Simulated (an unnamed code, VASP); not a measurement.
Two plane-wave programs on BSbH2

```xyz
4
Lattice="3.8809 0.0000 0.0000 -1.9404 3.3610 0.0000 0.0000 0.0000 32.0000" Properties=species:S:1:pos:R:3 pbc="T T T"
B     0.0000    2.2406   16.2903
Sb    1.9404    1.1203   15.6890
H     0.0000    2.2406   17.4976
H     1.9404    1.1203   13.9731
```

Change from the starting cell: biaxial strain +0.040, atoms relaxed.

Alike in both runs: functional PBE; dispersion D3(BJ); k mesh 9 × 9 × 1; occupations gaussian, width 0.02 eV; no spin polarisation.

The unnamed code relaxed the structure, and its values are those at the end. VASP's run is a single point on that final structure, the one shown.

```csv
,VASP,unnamed code
version,VASP 6.6.1,unnamed code
potentials or method,"VASP PAW PBE potentials, release 64 (B, Sb, H), cutoff 420 eV","scalar-relativistic, plane waves, PAW"
valence electrons in the cell,10,20
```

The unnamed code gave:

| Item | Value |
| --- | --- |
| gap on the k mesh at the Fermi level (eV) | 2.06 |
| least direct gap on the mesh (eV) | 2.06 |
| rms of the force components (eV/Å) | 0.002 |

Q: What did VASP give for the same quantities?

A: gap on the k mesh at the Fermi level (eV): 2.07; least direct gap on the mesh (eV): 2.07; rms of the force components (eV/Å): 0.037.

VASP's potentials hold 10 valence electrons a cell and the unnamed code's 20, so a difference there can come from the potentials and not from the codes. The unnamed code's warnings: stress scf threshold loose.

Neither program's run includes spin-orbit coupling.
